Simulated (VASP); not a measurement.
# Al16CuN16 (a cell with a defect) in VASP: further runs

The runs below take Al16CuN16 (a cell with a defect) through single point, with PBE, PBE0.

All numbers are computed with VASP 6.6.1; they aren't measurements. Logs are shortened: lines on timing, memory, paths and dates and some standing lists are left out, and cuts for length are marked.

## (1) The cell of the first run

The cell holds a defect, 33 atoms: a = 6.260 Å, b = 6.260 Å, c = 10.035 Å, α = 90.00°, β = 90.00°, γ = 120.00°.

## (2) Single point, PBE

Contents of INCAR:

```
PREC     = Accurate       # precision mode
ENCUT    = 520            # plane-wave cutoff, eV
EDIFF    = 1E-6           # SCF threshold, eV
ISMEAR   = -1             # smearing method
SIGMA    = 0.01           # smearing width, eV
LREAL    = Auto         
LASPH    = True           # aspherical terms in the spheres
NELM     = 120            # most SCF steps
ALGO     = Normal         # electronic algorithm
ISIF     = 2              # what is computed and relaxed
LWAVE    = False          # write WAVECAR
LCHARG   = False          # write CHGCAR
GGA      = PE             # functional
NELECT   = 138.0        
NBANDS   = 92             # bands
GGA_COMPAT= False
```

Contents of KPOINTS:

```
regular mesh
0
Gamma
  1 1 1
```

Contents of POSCAR:

```
Al16CuN16
1.0
    6.2595139100      0.0000000600      0.0000000000
   -3.1297570100      5.4208980300      0.0000000000
    0.0000000000      0.0000000000     10.0348065900
Al N Cu
16 16 1
Direct
    0.3427720244      0.1716095699      0.2342900163
    0.1746741178      0.3495821133      0.5084120909
    0.3342731241      0.1673645169      0.7487944020
    0.1665748192      0.3333978946      0.9946291351
    0.3332867098      0.6668625678      0.2458936281
    0.1746912701      0.8255600760      0.5083943526
    0.3333157746      0.6668826752      0.7546852978
    0.1665899152      0.8336292188      0.9946391005
    0.8285783614      0.1715774665      0.2342988855
    0.6666847989      0.3335836516      0.4992490842
    0.8328529178      0.1673386854      0.7487998829
    0.6666684652      0.3335628064      0.9892491610
    0.8285985787      0.6574674400      0.2343042667
    0.6506057371      0.8255320311      0.5083674463
    0.8328684838      0.6659839256      0.7488100476
    0.6667617663      0.8336057854      0.9946496637
    0.3399290600      0.1701987336      0.4455513876
    0.1671861323      0.3346202013      0.1878797546
    0.3327051262      0.1665753488      0.9408168374
    0.1678679364      0.3359790167      0.6963418714
    0.3332828805      0.6668590628      0.4405618544
    0.1672091839      0.8330206481      0.1878867304
    0.3333016449      0.6668732671      0.9441840174
    0.1678792124      0.8323458521      0.6963286175
    0.8300173788      0.1701705041      0.4455140176
    0.6666680354      0.3335635443      0.1814856105
    0.8336189091      0.1665426918      0.9408178339
    0.6666925299      0.3335869721      0.6918411369
    0.8300373090      0.6603167834      0.4454716650
    0.6655136076      0.8329824570      0.1878931082
    0.8336381594      0.6675395718      0.9408252083
    0.6642047717      0.8323250014      0.6963058966
    0.0000435749      0.0002772603      0.3770505157
```

Potentials or basis: VASP PAW PBE potentials, release 64 (Al, N, Cu).

On the command line:

```sh
> cat potpaw_PBE.64/Al/POTCAR potpaw_PBE.64/N/POTCAR potpaw_PBE.64/Cu/POTCAR > POTCAR
> mpirun -np 1 vasp_gam > vasp.out
```

OUTCAR:

```text
PREC = Accurate
   ENCUT = 520
   EDIFF = 1E-6
   ISMEAR = -1
   LREAL = Auto
   LASPH = True
   NELM = 120
   ISIF = 2
   GGA = PE
   NELECT = 138.0

 ion  position               nearest neighbor table
   1  0.343  0.172  0.234-  26 1.83  22 1.89  18 1.89  17 2.12  33 2.35  12 3.02   8 3.02   4 3.02
                             9 3.04  13 3.04   5 3.13   5 3.13  10 3.19  13 3.22   9 3.22   6 3.33
   2  0.175  0.350  0.508-  21 1.85  20 1.89  17 1.97  25 1.97  33 2.31  14 2.98   6 2.98   7 3.01
                             3 3.04  11 3.04  10 3.13  10 3.13   5 3.15   6 3.28  14 3.28   1 3.33
   3  0.334  0.167  0.749-  28 1.89  20 1.89  24 1.89  19 1.93  12 3.01   2 3.04   6 3.04   4 3.06
                             8 3.06  10 3.09  11 3.12  15 3.12   7 3.13   7 3.13  15 3.14  11 3.14
   4  0.167  0.333  0.995-  23 1.88  19 1.88  27 1.88  18 1.94   7 3.01   1 3.02   9 3.02  11 3.06
                             3 3.06   5 3.10   8 3.13  16 3.13  12 3.13  12 3.13  16 3.13   8 3.13
   5  0.333  0.667  0.246-  30 1.89  22 1.89  18 1.89  21 1.95  16 3.10   8 3.10   4 3.10  13 3.13
                             9 3.13   1 3.13   9 3.13   1 3.13  13 3.13  14 3.15   6 3.15   2 3.15
   6  0.175  0.826  0.508-  21 1.85  24 1.89  17 1.97  29 1.97  33 2.31  14 2.98   2 2.98   7 3.01
                             3 3.04  15 3.04  10 3.13  10 3.13   5 3.15   2 3.28  14 3.28   1 3.33
   7  0.333  0.667  0.755-  20 1.89  24 1.89  32 1.89  23 1.90   4 3.01  16 3.01   8 3.01   2 3.01
                             6 3.01  14 3.01  11 3.13   3 3.13  15 3.13  15 3.13   3 3.13  11 3.13
   8  0.167  0.834  0.995-  23 1.88  19 1.88  31 1.88  22 1.94   7 3.01   1 3.02  13 3.02  15 3.06
                             3 3.06   5 3.10   4 3.13  16 3.13  12 3.13  12 3.13  16 3.13   4 3.13
   9  0.829  0.172  0.234-  26 1.83  30 1.89  18 1.89  25 2.12  33 2.35  12 3.02  16 3.02   4 3.02
[... 19 lines left out ...]
  21  0.333  0.667  0.441-   2 1.85   6 1.85  14 1.85   5 1.95
  22  0.167  0.833  0.188-   5 1.89   1 1.89  13 1.89   8 1.94
  23  0.333  0.667  0.944-  16 1.88   8 1.88   4 1.88   7 1.90
  24  0.168  0.832  0.696-   7 1.89   6 1.89   3 1.89  15 1.89
  25  0.830  0.170  0.446-  10 1.85  33 1.97  14 1.97   2 1.97   9 2.12
  26  0.667  0.334  0.181-   1 1.83   9 1.83  13 1.83  12 1.93
  27  0.834  0.167  0.941-  12 1.87  16 1.88   4 1.88  11 1.93
  28  0.667  0.334  0.692-  15 1.89  11 1.89   3 1.89  10 1.93
  29  0.830  0.660  0.445-  10 1.85  33 1.97  14 1.97   6 1.97  13 2.12
  30  0.666  0.833  0.188-   5 1.89   9 1.89  13 1.89  16 1.94
  31  0.834  0.668  0.941-  12 1.87  16 1.88   8 1.88  15 1.93
  32  0.664  0.832  0.696-   7 1.89  14 1.89  15 1.89  11 1.89
  33  0.000  0.000  0.377-  17 1.97  25 1.97  29 1.97   2 2.31   6 2.31  14 2.31   1 2.35   9 2.35
                            13 2.35

  LATTYP: Found a hexagonal cell.
 ALAT       =     6.2595139100
 C/A-ratio  =     1.6031287308

  Lattice vectors:

 A1 = (   6.2595139100,   0.0000000600,   0.0000000000)
 A2 = (  -3.1297570100,   5.4208980300,   0.0000000000)
 A3 = (   0.0000000000,   0.0000000000,  10.0348065900)

Analysis of symmetry for initial positions (statically):
=====================================================================
 Subroutine PRICEL returns:
 Original cell was already a primitive cell.

 Routine SETGRP: Setting up the symmetry group for a
 hexagonal supercell.

 Subroutine GETGRP returns: Found  1 space group operations
 (whereof  1 operations were pure point group operations)
 out of a pool of 24 trial point group operations.

The static configuration has the point symmetry C_1 .

Analysis of symmetry for dynamics (positions and initial velocities):
=====================================================================
 Subroutine PRICEL returns:
 Original cell was already a primitive cell.

 Routine SETGRP: Setting up the symmetry group for a
 hexagonal supercell.

 Subroutine GETGRP returns: Found  1 space group operations
 (whereof  1 operations were pure point group operations)
 out of a pool of 24 trial point group operations.

The dynamic configuration has the point symmetry C_1 .

 Subroutine INISYM returns: Found  1 space group operations
 (whereof  1 operations are pure point group operations),
 and found     1 'primitive' translations

----------------------------------------------------------------------------------------

                                     Primitive cell

  volume of cell :     340.5029

  direct lattice vectors                    reciprocal lattice vectors
     6.259513910  0.000000060  0.000000000     0.159756813  0.092235641  0.000000000
    -3.129757010  5.420898030  0.000000000    -0.000000002  0.184471279  0.000000000
[... 77 lines left out ...]

 KPOINTS: regular mesh

Automatic generation of k-mesh.
 Grid dimensions read from file:
 generate k-points for:    1    1    1

 Generating k-lattice:

  Cartesian coordinates                     Fractional coordinates (reciprocal lattice)
     0.159756813  0.092235641  0.000000000     1.000000000  0.000000000  0.000000000
    -0.000000002  0.184471279  0.000000000     0.000000000  1.000000000  0.000000000
     0.000000000  0.000000000  0.099653141     0.000000000  0.000000000  1.000000000

  Length of vectors
     0.184471279  0.184471279  0.099653141

  Shift w.r.t. Gamma in fractional coordinates (k-lattice)
     0.000000000  0.000000000  0.000000000

 Subroutine IBZKPT returns following result:
 ===========================================

 Found      1 irreducible k-points:

 Following reciprocal coordinates:
            Coordinates               Weight
  0.000000  0.000000  0.000000      1.000000
   k-points           NKPTS =      1   k-points in BZ     NKDIM =      1   number of bands    NBANDS=     92
   number of dos      NEDOS =    301   number of ions     NIONS =     33
   total plane-waves  NPLWV = 184320
   dimension x,y,z NGX =    48 NGY =   48 NGZ =   80
   dimension x,y,z NGXF=    96 NGYF=   96 NGZF=  160
   ions per type =              16  16   1
   NGX,Y,Z   is equivalent  to a cutoff of  12.75, 12.75, 13.25 a.u.
   NGXF,Y,Z  is equivalent  to a cutoff of  25.50, 25.50, 26.51 a.u.
 SYSTEM =  unknown system
   PREC   = accura    normal or accurate (medium, high low for compatibility)
   ISTART =      0    job   : 0-new  1-cont  2-samecut
   ICHARG =      2    charge: 1-file 2-atom 10-const
   ISPIN  =      1    spin polarized calculation?
   LNONCOLLINEAR =      F non collinear calculations
   LSORBIT =      F    spin-orbit coupling
   LASPH  =      T    aspherical Exc in radial PAW
   ENCUT  =  520.0 eV  38.22 Ry    6.18 a.u.  11.64 11.64 18.66*2*pi/ulx,y,z
   NELM   =    120;   NELMIN=  2; NELMDL= -5     # of ELM steps
   EDIFF  = 0.1E-05   stopping-criterion for ELM
   LREAL  =      T    real-space projection
   EDIFFG = 0.1E-04   stopping-criterion for IOM
   NSW    =      0    number of steps for IOM
   IBRION =     -1    ionic relax: 0-MD 1-quasi-New 2-CG
   NFREE  =      0    steps in history (QN), initial steepest desc. (CG)
   ISIF   =      2    stress and relaxation
   ISYM   =      2    0-nonsym 1-usesym 2-fastsym
   POTIM  = 0.5000    time-step for ionic-motion
   TEBEG  =    0.0;   TEEND  =   0.0 temperature during run
   PSTRESS=    0.0 pullay stress
   NELECT =     138.0000    total number of electrons
   NUPDOWN=      -1.0000    fix difference up-down
   EMIN   =  10.00;   EMAX   =-10.00  energy-range for DOS
   EFERMI =   0.00;   METHOD = LEGACY
   ISMEAR =    -1;   SIGMA  =   0.01  broadening in eV -4-tet -1-fermi 0-gaus
   EFERMI_NEDOS =   21; number of points for ismear=-14 and -15
   IALGO  =     38    algorithm
   IMIX   =      4    mixing-type and parameters
     AMIX     =   0.40;   BMIX     =  1.00
     AMIX_MAG =   1.60;   BMIX_MAG =  1.00
  volume/ion in A,a.u.               =      10.32        69.63
  Fermi-wavevector in a.u.,A,eV,Ry     =   1.211512  2.289425 19.970092  1.467760
  Thomas-Fermi vector in A             =   2.347025
   LORBIT       =      0    0 simple, 1 ext, 2 COOP (PROOUT), +10 PAW based schemes
   GGA     = PE    functional components
   LHFCALC =     F    Hartree Fock is set to
   AEXX    =    0.0000 exact exchange contribution
   IVDW    =     0    specifies the selected vdW correction
   LEPSILON=     F    determine dielectric tensor
   LRPA    =     F    only Hartree local field effects (RPA)
 non-spin polarized calculation
  energy-cutoff  :      520.00
  volume of cell :      340.50
 maximum number of plane-waves:      4582
 NGX is ok and might be reduce to    48

 number of electron     137.9999978 magnetization

 Free energy of the ion-electron system (eV)
  ---------------------------------------------------
  ext. energy  EPLUGINS =         0.00000000
  ---------------------------------------------------
  free energy    TOTEN  =      -235.67887790 eV

  energy without entropy =     -235.67887790  energy(sigma->0) =     -235.67887790

 E-fermi :   7.3511     XC(G=0): -10.9570

 val. band max:        7.0291450603   @ k =   0.0000   0.0000   0.0000
 cond. band min:      10.2197776856   @ k =   0.0000   0.0000   0.0000
 fundamental gap:      3.1906326253
 Fermi energy:         7.3511220670

 k-point     1 :       0.0000    0.0000    0.0000
  band No.  band energies     occupation
      1      -8.7445      2.00000
      2      -7.9016      2.00000
      3      -7.8036      2.00000
      4      -6.8468      2.00000
      5      -6.7885      2.00000
      6      -6.7884      2.00000
[... 73 lines left out ...]
     80      12.2270      0.00000
     81      12.3037      0.00000
 [bands above 81 left out]

------------------------ aborting loop because EDIFF is reached ----------------------------------------

  FORCE on cell =-STRESS in cart. coord.  units (eV):
  Direction    XX          YY          ZZ          XY          YZ          ZX
  --------------------------------------------------------------------------------------
  -------------------------------------------------------------------------------------
  Total       15.0538839     15.0506011    -18.5012609      0.0008952      0.0044479      0.0015135
  in kB       70.8334326     70.8179862    -87.0544655      0.0042122      0.0209287      0.0071215
  external PRESSURE =      18.1989845 kB  Pullay stress =       0.0000000 kB

 VOLUME and BASIS-vectors are now :
 -----------------------------------------------------------------------------
  energy-cutoff  :      520.00
  volume of cell :      340.50
      direct lattice vectors                 reciprocal lattice vectors
     6.259513910  0.000000060  0.000000000     0.159756813  0.092235641  0.000000000
    -3.129757010  5.420898030  0.000000000    -0.000000002  0.184471279  0.000000000
     0.000000000  0.000000000 10.034806590     0.000000000  0.000000000  0.099653141

 POSITION                                       TOTAL-FORCE (eV/Angst)
 -----------------------------------------------------------------------------------
      1.60849      0.93028      2.35105         0.008603      0.004100     -0.003322
     -0.00073      1.89505      5.10182        -0.000959     -0.007499     -0.009319
      1.56858      0.90727      7.51401         0.000499      0.001337      0.002419
     -0.00078      1.80732      9.98091         0.000866     -0.000913      0.008382
     -0.00091      3.61499      2.46749        -0.000107      0.000128     -0.003272
     -1.49032      4.47528      5.10164        -0.007214      0.002667     -0.010077
[... 25 lines left out ...]
      1.55262      4.51195      6.98729         0.001005      0.000784      0.001352
     -0.00059      0.00150      3.78363        -0.000075      0.000524     -0.025527
 -----------------------------------------------------------------------------------
    total drift:                                0.001370     -0.000545     -0.000621

  FREE ENERGIE OF THE ION-ELECTRON SYSTEM (eV)
  ---------------------------------------------------
  free  energy   TOTEN  =      -235.6788779047 eV

  energy  without entropy=     -235.6788779047  energy(sigma->0) =     -235.67887790
```

It took 84 s on 1 thread of Intel Xeon 8481C, shared host; peak memory 0.42 GiB.

Results:

- Free energy: -235.6789 eV
- Largest force: 0.029 eV/Å

Forces on the atoms (eV/Å):
```
Al   0.009  0.004 -0.003
Al  -0.001 -0.007 -0.009
Al   0.000  0.001  0.002
Al   0.001 -0.001  0.008
Al   0.000  0.000 -0.003
Al  -0.007  0.003 -0.010
Al   0.000  0.000 -0.002
Al   0.001 -0.001  0.008
Al  -0.007  0.005 -0.003
Al   0.000  0.001  0.004
Al  -0.002  0.001  0.002
Al  -0.001  0.001  0.006
Al   0.001 -0.011 -0.002
Al   0.008  0.004 -0.009
Al  -0.001 -0.001  0.002
Al   0.001 -0.001  0.008
N    0.025  0.014  0.004
N   -0.001 -0.003  0.006
N   -0.001  0.000 -0.002
N    0.000 -0.001  0.000
N    0.001  0.001 -0.005
N   -0.003  0.001  0.006
N   -0.001  0.000  0.001
N   -0.001  0.000  0.001
N   -0.025  0.015  0.004
N   -0.001  0.001  0.002
N    0.000  0.001 -0.001
N    0.000 -0.001 -0.001
N    0.000 -0.029  0.005
N    0.003  0.002  0.006
N    0.000  0.000 -0.001
N    0.001  0.001  0.001
Cu   0.000  0.001 -0.026
```

Levels at points of the mesh, in eV from the Fermi level:
| k point | band 66 | band 67 | band 68 | band 69 | band 70 | band 71 | band 72 | band 73 |
| --- | --- | --- | --- | --- | --- | --- | --- | --- |
| (0.00, 0.00, 0.00) | -1.09 | -0.61 | -0.32 | -0.32 | 2.87 | 3.48 | 4.15 | 4.15 |

Caveat: the k points lie up to 1.16 Å⁻¹ apart, too coarse for converged energies, forces and pressures; the cell carries a net charge on a neutralising background, which shifts energy and pressure; the cell is charged against a uniform background, so pressure and absolute levels hang on convention.

(Continued in part 2 of 2.)
